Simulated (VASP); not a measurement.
# Li (Fm-3m) in VASP: a series of runs

Runs on Li. Level: LDA. Tasks: elastic constants.

Everything below comes from runs of VASP 6.6.1. Logs are shortened: lines on timing, memory, paths and dates and some standing lists are left out, and cuts for length are marked.

## Step 1: The cell of the first run

It takes space group Fm-3m (No. 225, cubic). Conventional cell: a = 4.146 Å, b = 4.146 Å, c = 4.146 Å, α = 90.00°, β = 90.00°, γ = 90.00°. Within 3.9 Å of Li (site symmetry m-3m) lie 12 Li at 2.93 Å.

This isn't the form of Li at room conditions, which is bcc.

## Step 2: Elastic constants, LDA

File INCAR:

```
PREC = Accurate ; ENCUT = 600
EDIFF = 1E-8 ; ISMEAR = -1
SIGMA = 0.1 ; LREAL = F
LASPH = T ; NELM = 60
ALGO = Normal ; ISIF = 3
LWAVE = F ; LCHARG = F
IBRION = 6 ; NFREE = 2
POTIM = 0.015 ; NSW = 1
```

File KPOINTS:

```
regular mesh
0
Gamma
  22 22 22
```

File POSCAR:

```
Li
1.0
    0.0000000000      2.0730942879      2.0730942879
    2.0730942879      0.0000000000      2.0730942879
    2.0730942879      2.0730942879      0.0000000000
Li
1
Direct
    0.0000000000      0.0000000000      0.0000000000
```

Potentials or basis: VASP PAW LDA potentials, release 64 (Li_sv).

Run with:

```sh
$ cat potpaw_LDA.64/Li_sv/POTCAR > POTCAR
$ mpirun -np 1 vasp_std > vasp.out
```

OUTCAR:

```text
PREC = Accurate
   ENCUT = 600
   EDIFF = 1E-8
   ISMEAR = -1
   LREAL = F
   LASPH = T
   NELM = 60
   ISIF = 3
   IBRION = 6
   NFREE = 2
   POTIM = 0.015
   NSW = 1

 ion  position               nearest neighbor table
   1  0.000  0.000  0.000-

  LATTYP: Found a face centered cubic cell.
 ALAT       =     4.1461885758

  Lattice vectors:

 A1 = (   0.0000000000,   2.0730942879,   2.0730942879)
 A2 = (   2.0730942879,   0.0000000000,   2.0730942879)
 A3 = (   2.0730942879,   2.0730942879,   0.0000000000)

Analysis of symmetry for initial positions (statically):
=====================================================================
 Subroutine PRICEL returns:
 Original cell was already a primitive cell.

 Routine SETGRP: Setting up the symmetry group for a
 face centered cubic supercell.

 Subroutine GETGRP returns: Found 48 space group operations
 (whereof 48 operations were pure point group operations)
 out of a pool of 48 trial point group operations.

The static configuration has the point symmetry O_h .

Analysis of symmetry for dynamics (positions and initial velocities):
=====================================================================
 Subroutine PRICEL returns:
 Original cell was already a primitive cell.

 Routine SETGRP: Setting up the symmetry group for a
 face centered cubic supercell.

 Subroutine GETGRP returns: Found 48 space group operations
 (whereof 48 operations were pure point group operations)
 out of a pool of 48 trial point group operations.

The dynamic configuration has the point symmetry O_h .

 Subroutine INISYM returns: Found 48 space group operations
 (whereof 48 operations are pure point group operations),
 and found     1 'primitive' translations

----------------------------------------------------------------------------------------

                                     Primitive cell

  volume of cell :      17.8192

  direct lattice vectors                    reciprocal lattice vectors
     0.000000000  2.073094288  2.073094288    -0.241185364  0.241185364  0.241185364
     2.073094288  0.000000000  2.073094288     0.241185364 -0.241185364  0.241185364
     2.073094288  2.073094288  0.000000000     0.241185364  0.241185364 -0.241185364

  length of vectors
     2.931798058  2.931798058  2.931798058     0.417745304  0.417745304  0.417745304

  position of ions in fractional coordinates (direct lattice)
     0.000000000  0.000000000  0.000000000

  ion indices of the primitive-cell ions
   primitive index   ion index
                 1           1

----------------------------------------------------------------------------------------

 KPOINTS: regular mesh

Automatic generation of k-mesh.
 Grid dimensions read from file:
 generate k-points for:   22   22   22

 Generating k-lattice:

  Cartesian coordinates                     Fractional coordinates (reciprocal lattice)
    -0.010962971  0.010962971  0.010962971     0.045454545  0.000000000  0.000000000
     0.010962971 -0.010962971  0.010962971     0.000000000  0.045454545  0.000000000
     0.010962971  0.010962971 -0.010962971     0.000000000  0.000000000  0.045454545

  Length of vectors
[... 88 lines left out ...]
  energy-cutoff  :      600.00
  volume of cell :       17.82
 maximum number of plane-waves:       609
   NGX = 11   NGY = 11   NGZ = 11

--------------------------------------- Ionic step        1  -------------------------------------------

 number of electron       3.0000007 magnetization

 Free energy of the ion-electron system (eV)
  ---------------------------------------------------
  ext. energy  EPLUGINS =         0.00000000
  ---------------------------------------------------
  free energy    TOTEN  =        -2.05087318 eV

  energy without entropy =       -2.03525158  energy(sigma->0) =       -2.04306238

------------------------ aborting loop because EDIFF is reached ----------------------------------------

  FORCE on cell =-STRESS in cart. coord.  units (eV):
  Direction    XX          YY          ZZ          XY          YZ          ZX
  --------------------------------------------------------------------------------------
  -------------------------------------------------------------------------------------
  Total        0.0976337      0.0976337      0.0976337      0.0000000     -0.0000000      0.0000000
  in kB        8.7785597      8.7785597      8.7785597      0.0000000     -0.0000000      0.0000000
  external PRESSURE =       8.7785597 kB  Pullay stress =       0.0000000 kB
[... 86 lines left out ...]
  FREE ENERGIE OF THE ION-ELECTRON SYSTEM (eV)
  ---------------------------------------------------
  free  energy   TOTEN  =        -2.0491531105 eV

  energy  without entropy=       -2.0336061431  energy(sigma->0) =       -2.04137963

[... ionic steps 4 to 12 ...]

--------------------------------------- Ionic step       13  -------------------------------------------

 number of electron       3.0000006 magnetization

------------------------ aborting loop because EDIFF is reached ----------------------------------------
[... 65 lines left out ...]
--------------------------------------- Ionic step       15  -------------------------------------------

 number of electron       3.0000003 magnetization

 Free energy of the ion-electron system (eV)
  ---------------------------------------------------
  ext. energy  EPLUGINS =         0.00000000
  ---------------------------------------------------
  free energy    TOTEN  =        -2.05086779 eV

  energy without entropy =       -2.03524618  energy(sigma->0) =       -2.04305699

 E-fermi :   0.9836     XC(G=0):  -7.4771

 val. band max:        0.9442120794   @ k =   0.5000   0.1818   0.0455
 cond. band min:       0.9859290277   @ k =   0.5000   0.0909   0.0000
 fundamental gap:      0.0417169483
 Fermi energy:         0.9835863588

 k-point     1 :       0.0000    0.0000    0.0000
  band No.  band energies     occupation
      1     -44.4346      2.00000
      2      -2.6640      2.00000
      3      16.4422      0.00000
      4      16.4422      0.00000
      5      16.4422      0.00000
[... 177 lines left out ...]
 k-point    24 :      -0.4545    0.0455    0.0000
  band No.  band energies     occupation
      1     -44.4012      2.00000
      2       0.8485      1.58864
      3       4.5450      0.00000
      4      14.2321      0.00000
      5      14.5035      0.00000

 [... further k-points ...]

------------------------ aborting loop because EDIFF is reached ----------------------------------------

  FORCE on cell =-STRESS in cart. coord.  units (eV):
  Direction    XX          YY          ZZ          XY          YZ          ZX
  --------------------------------------------------------------------------------------
  -------------------------------------------------------------------------------------
  Total        0.0977781      0.0977781      0.0977781      0.0000000      0.0000000     -0.0000000
  in kB        8.7915411      8.7915411      8.7915411      0.0000000      0.0000000     -0.0000000
  external PRESSURE =       8.7915411 kB  Pullay stress =       0.0000000 kB
[... 16 lines left out ...]
  FREE ENERGIE OF THE ION-ELECTRON SYSTEM (eV)
  ---------------------------------------------------
  free  energy   TOTEN  =        -2.0508677878 eV

  energy  without entropy=       -2.0352461835  energy(sigma->0) =       -2.04305699

 INTERNAL STRAIN TENSORS FROM STRAINED CELLS
 ============================================

 INTERNAL STRAIN TENSOR FOR ION    1 for displacements in x,y,z  (eV/Angst):
          X           Y           Z          XY          YZ          ZX
  --------------------------------------------------------------------------------
  x    -0.00000     0.00000    -0.00000     0.00000     0.00000     0.00000
  y     0.00000     0.00000     0.00000    -0.00000     0.00000     0.00000
  z    -0.00000     0.00000     0.00000     0.00000    -0.00000     0.00000

 INTERNAL STRAIN TENSORS FROM DISPLACED ATOMS
 ============================================

 INTERNAL STRAIN TENSOR FOR ION    1 for displacements in x,y,z  (eV/Angst):
          X           Y           Z          XY          YZ          ZX
  --------------------------------------------------------------------------------
  x     0.00000     0.00000     0.00000     0.00000     0.00000     0.00000
  y     0.00000     0.00000     0.00000     0.00000     0.00000     0.00000
  z     0.00000     0.00000     0.00000     0.00000     0.00000     0.00000

 Eigenvectors and eigenvalues of the dynamical matrix
 ----------------------------------------------------

   1 f  =    0.000000 THz     0.000000 2PiTHz    0.000000 cm-1     0.000000 meV
             X         Y         Z           dx          dy          dz
      0.000000  0.000000  0.000000     0.841586   -0.540123    0.000000

   2 f  =    0.000000 THz     0.000000 2PiTHz    0.000000 cm-1     0.000000 meV
             X         Y         Z           dx          dy          dz
      0.000000  0.000000  0.000000    -0.540123   -0.841586    0.000000

   3 f  =    0.000000 THz     0.000000 2PiTHz    0.000000 cm-1     0.000000 meV
             X         Y         Z           dx          dy          dz
      0.000000  0.000000  0.000000     0.000000    0.000000    1.000000

--------------------------------------------------------------------------------------------------------

 ELASTIC MODULI CONTR FROM IONIC RELAXATION (kBar)
 Direction    XX          YY          ZZ          XY          YZ          ZX
 --------------------------------------------------------------------------------
 XX           0.0000      0.0000      0.0000      0.0000      0.0000      0.0000
 YY           0.0000      0.0000      0.0000      0.0000      0.0000      0.0000
 ZZ           0.0000      0.0000      0.0000      0.0000      0.0000      0.0000
 XY           0.0000      0.0000      0.0000      0.0000      0.0000      0.0000
 YZ           0.0000      0.0000      0.0000      0.0000      0.0000      0.0000
 ZX           0.0000      0.0000      0.0000      0.0000      0.0000      0.0000
 --------------------------------------------------------------------------------

 TOTAL ELASTIC MODULI (kBar)
 Direction    XX          YY          ZZ          XY          YZ          ZX
 --------------------------------------------------------------------------------
 XX         191.8777    150.9333    150.9333     -0.0000     -0.0000      0.0000
 YY         150.9333    191.8777    150.9333     -0.0000     -0.0000      0.0000
 ZZ         150.9333    150.9333    191.8777     -0.0000     -0.0000     -0.0000
 XY          -0.0000     -0.0000     -0.0000    113.1390      0.0000      0.0000
 YZ          -0.0000     -0.0000     -0.0000      0.0000    113.1390      0.0000
 ZX           0.0000      0.0000     -0.0000      0.0000      0.0000    113.1390
 --------------------------------------------------------------------------------
```

Run time: 22 min. Hardware: 1 thread of Intel Xeon 8259CL, shared host; peak memory 0.55 GiB.

What came out:

```yaml
Elastic_constants_C11_C12_C44: 20, 16, 11 GPa
Voigt_bulk_modulus: 17 GPa
```

Elastic tensor in Voigt notation (GPa, in the Cartesian axes of the cell as first typed):
```
20 16 16  0  0  0
16 20 16  0  0  0
16 16 20  0  0  0
 0  0  0 11  0  0
 0  0  0  0 11  0
 0  0  0  0  0 11
```

Clamped-ion elastic tensor (GPa):
```
20 16 16  0  0  0
16 20 16  0  0  0
16 16 20  0  0  0
 0  0  0 11  0  0
 0  0  0  0 11  0
 0  0  0  0  0 11
```

Pressure term: the cell is under a pressure of 0.88 GPa, the mean of the first three numbers on OUTCAR's first "in kB" line. VASP's IBRION = 6 tables leave the pressure out of the nine constants of the upper-left block (C11, C12, …, C33). This is a convention, and it matters only for a stressed cell: the moduli and the test of stability need the slopes of stress against strain, which include it. So 0.88 GPa was added to those nine, and the others, such as C44, are unchanged. That makes C11 20 GPa in place of 19, and the Voigt bulk modulus 17 GPa in place of 16. The table in the OUTCAR excerpt is as VASP printed it.

Caveat: the cutoff is under 1.25 times the usual one of these potentials, so pressure, stress and relaxed cells hold a basis-set (Pulay) error.

## Step 3: Elastic constants, LDA

This run uses another cell than the first one, of 18.95 Å³/atom.

File INCAR:

```
SYSTEM = Li
ALGO     = Normal         ! electronic algorithm
EDIFF    = 1E-8           ! SCF threshold, eV
ENCUT    = 600            ! plane-wave cutoff, eV
IBRION   = 6              ! ionic algorithm
ISIF     = 3              ! what is computed and relaxed
ISMEAR   = -1             ! smearing method
LASPH    = .True.         ! aspherical terms in the spheres
LCHARG   = .False.        ! write CHGCAR
LREAL    = .False.        ! projectors in reciprocal space
LWAVE    = .False.        ! write WAVECAR
NBANDS   = 8              ! bands
NELM     = 80             ! most SCF steps
NFREE    = 2            
NSW      = 1              ! ionic steps
POTIM    = 0.015          ! step
PREC     = Accurate       ! precision mode
SIGMA    = 0.1            ! smearing width, eV
```

File KPOINTS:

```
k-points
0
Gamma
  22 22 22
  0 0 0
```

File POSCAR:

```
Li
1.0
    0.0000000000      2.1161138928      2.1161138928
    2.1161138928      0.0000000000      2.1161138928
    2.1161138928      2.1161138928      0.0000000000
Li
1
Direct
    0.0000000000      0.0000000000      0.0000000000
```

Potentials or basis: VASP PAW LDA potentials, release 64 (Li_sv).

Run with:

```sh
$ cat potpaw_LDA.64/Li_sv/POTCAR > POTCAR
$ mpirun -np 1 vasp_std > vasp.out
```

OUTCAR:

```text
SYSTEM = Li
   EDIFF = 1E-8
   ENCUT = 600
   IBRION = 6
   ISIF = 3
   ISMEAR = -1
   LASPH = .True.
   LREAL = .False.
   NELM = 80
   NFREE = 2
   NSW = 1
   POTIM = 0.015
   PREC = Accurate

 ion  position               nearest neighbor table
   1  0.000  0.000  0.000-
[... 697 lines left out ...]
             X         Y         Z           dx          dy          dz
      0.000000  0.000000  0.000000     0.990992   -0.133918    0.000000

   2 f  =    0.000000 THz     0.000000 2PiTHz    0.000000 cm-1     0.000000 meV
             X         Y         Z           dx          dy          dz
      0.000000  0.000000  0.000000    -0.133918   -0.990992    0.000000

   3 f  =    0.000000 THz     0.000000 2PiTHz    0.000000 cm-1     0.000000 meV
             X         Y         Z           dx          dy          dz
      0.000000  0.000000  0.000000     0.000000    0.000000    1.000000

--------------------------------------------------------------------------------------------------------

 ELASTIC MODULI CONTR FROM IONIC RELAXATION (kBar)
 Direction    XX          YY          ZZ          XY          YZ          ZX
 --------------------------------------------------------------------------------
 XX           0.0000      0.0000      0.0000      0.0000      0.0000      0.0000
 YY           0.0000      0.0000      0.0000      0.0000      0.0000      0.0000
 ZZ           0.0000      0.0000      0.0000      0.0000      0.0000      0.0000
 XY           0.0000      0.0000      0.0000      0.0000      0.0000      0.0000
 YZ           0.0000      0.0000      0.0000      0.0000      0.0000      0.0000
 ZX           0.0000      0.0000      0.0000      0.0000      0.0000      0.0000
 --------------------------------------------------------------------------------

 TOTAL ELASTIC MODULI (kBar)
 Direction    XX          YY          ZZ          XY          YZ          ZX
 --------------------------------------------------------------------------------
 XX         165.7538    129.6338    129.6338     -0.0000      0.0000      0.0000
 YY         129.6338    165.7538    129.6338     -0.0000     -0.0000     -0.0000
 ZZ         129.6338    129.6338    165.7538     -0.0000     -0.0000      0.0000
 XY          -0.0000     -0.0000     -0.0000    105.9393      0.0000     -0.0000
 YZ           0.0000     -0.0000     -0.0000      0.0000    105.9393      0.0000
 ZX           0.0000     -0.0000      0.0000     -0.0000      0.0000    105.9393
 --------------------------------------------------------------------------------
```

Wall time 43 min (1 thread of Intel Xeon 8259CL, shared host); peak memory 0.74 GiB.

What came out:

| Property | Result |
| --- | --- |
| Elastic constants C11, C12, C44 | 16, 13, 11 GPa |
| Voigt bulk modulus | 14 GPa |

Elastic tensor in Voigt notation (GPa, in the Cartesian axes of the cell as first typed):
```
16 13 13  0  0  0
13 16 13  0  0  0
13 13 16  0  0  0
 0  0  0 11  0  0
 0  0  0  0 11  0
 0  0  0  0  0 11
```

Clamped-ion elastic tensor (GPa):
```
16 13 13  0  0  0
13 16 13  0  0  0
13 13 16  0  0  0
 0  0  0 11  0  0
 0  0  0  0 11  0
 0  0  0  0  0 11
```

Pressure term: here the cell is under a tension of 0.13 GPa (a pressure of −0.13 GPa), so 0.13 GPa was taken from the nine constants of the upper-left block (C11, C12, …, C33). That makes C11 16 GPa in place of 17. The table in the OUTCAR excerpt is as VASP printed it.

Caveat: the cutoff is under 1.25 times the usual one of these potentials, so pressure, stress and relaxed cells hold a basis-set (Pulay) error.
